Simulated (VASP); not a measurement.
A run of VASP 6.6.1 is set up as follows.

File INCAR:

```
SYSTEM = Pd
  PREC = Accurate
  ENCUT = 500
  EDIFF = 1E-6
  ISMEAR = 0
  SIGMA = 0.1
  LREAL = .FALSE.
  LASPH = .TRUE.
  NELM = 120
  ALGO = Normal
  ISIF = 2
  LWAVE = .FALSE.
  LCHARG = .FALSE.
  GGA = PE
  IVDW = 12
  NBANDS = 11
  GGA_COMPAT = .FALSE.
```

The input KPOINTS:

```
Automatic mesh
0
G
  18 18 18
  0 0 0
```

Contents of POSCAR:

```
Pd
1.0
    0.0000000000      1.9446975512      1.9446975512
    1.9446975512      0.0000000000      1.9446975512
    1.9446975512      1.9446975512      0.0000000000
Pd
1
Direct
    0.0000000000      0.0000000000      0.0000000000
```

Potentials or basis: VASP PAW PBE potentials, release 64 (Pd).

The run is started by

```console
$ cat potpaw_PBE.64/Pd/POTCAR > POTCAR
$ mpirun -np 1 vasp_std > vasp.out
```

Predict the band gap on the k mesh.

zero (bands 5 and 6 overlap by 1.59 eV).

Predict the dispersion energy per atom.

-0.670 eV.

What does it give for the pressure?

-0.3 GPa.

Run time: the PBE+D3(BJ) single point behind this took 22 s on one MPI rank of Intel Xeon 8481C. The host was shared, so the time is rough.
